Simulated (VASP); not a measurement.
A run of VASP 6.6.1 is set up as follows.

INCAR

```
SYSTEM = C
ALGO = Normal ; EDIFF = 1E-6
ENCUT = 600 ; GGA = PE
GGA_COMPAT = .FALSE. ; ISIF = 2
ISMEAR = 0 ; LASPH = .TRUE.
LCHARG = .FALSE. ; LREAL = .FALSE.
LWAVE = .FALSE. ; NBANDS = 13
NELM = 120 ; PREC = Accurate
SIGMA = 0.02
```

File KPOINTS:

```
k-points
0
G
  12 12 10
  0 0 0
```

Contents of POSCAR:

```
C
1.0
    2.6053341948      0.0000000000      0.0000000000
   -1.3026670974      2.2562855981      0.0000000000
    0.0000000000      0.0000000000      2.8002773798
C
3
Direct
    0.0000000000      0.5000000000      0.6666666667
    0.5000000000      0.5000000000      0.3333333333
    0.5000000000      0.0000000000      0.0000000000
```

Potentials or basis: VASP PAW PBE potentials, release 64 (C).

Run with:

```console
$ cat potpaw_PBE.64/C/POTCAR > POTCAR
$ mpirun -np 1 vasp_std > vasp.out
```

(1) Estimate the pressure.

(2) Estimate the band gap on the k mesh.

Answers

(1) 0.0 GPa.

(2) 1.93 eV (least direct gap 4.64 eV).

Cost: the PBE single point behind this (3 atoms in its input) took 18 s of wall time on one MPI rank of Intel Xeon (Emerald Rapids). The host was shared, so the time is rough.
